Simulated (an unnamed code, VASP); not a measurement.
## C: VASP beside the unnamed code

```
CELL_PARAMETERS angstrom
0.00000 1.78564 1.85847
1.65320 0.00000 1.85847
1.65320 1.78564 0.00000
ATOMIC_POSITIONS crystal
C 0.50000 0.50000 0.50000
C 0.75000 0.75000 0.75000
```

Change from the starting cell: strain +e along x and -e along y -0.0375, strain +e along z and -e/2 along x and y +0.0525.

Alike in both runs: task single point; functional LDA; k mesh 12 × 12 × 12; occupations gaussian, width 0.05 eV; no spin polarisation.

```csv
,VASP,unnamed code
version,VASP 6.6.1,unnamed code
potentials or method,"VASP PAW LDA potentials, release 64 (C_h), cutoff 910 eV","scalar-relativistic, plane waves, PAW"
valence electrons in the cell,8,8
```

|  | VASP | unnamed code | unnamed code less VASP |
| --- | --- | --- | --- |
| gap on the k mesh at the Fermi level (eV) | 1.79 | 1.80 | +0.010 |
| least direct gap on the mesh (eV) | 4.04 | 4.03 | -0.002 |

LDA's correlation is that of Perdew and Zunger in VASP and of Perdew and Wang (1992) in the unnamed code.

Noted on VASP's run: the cutoff is short for stress, so the pressure is rough.

How long it took:

- unnamed code: 1.9 s of wall time on 1 thread of an Arm Neoverse V2, started by `dft run input.yaml --threads 1 --pin off --max-ram 2048MiB --backend cpu --events-out ev --progress --plain --runs-dir out`.

Each time is that of a single run on a host shared with other jobs, which can slow it. A time includes anything else that the run computed. The unnamed code was a development build.
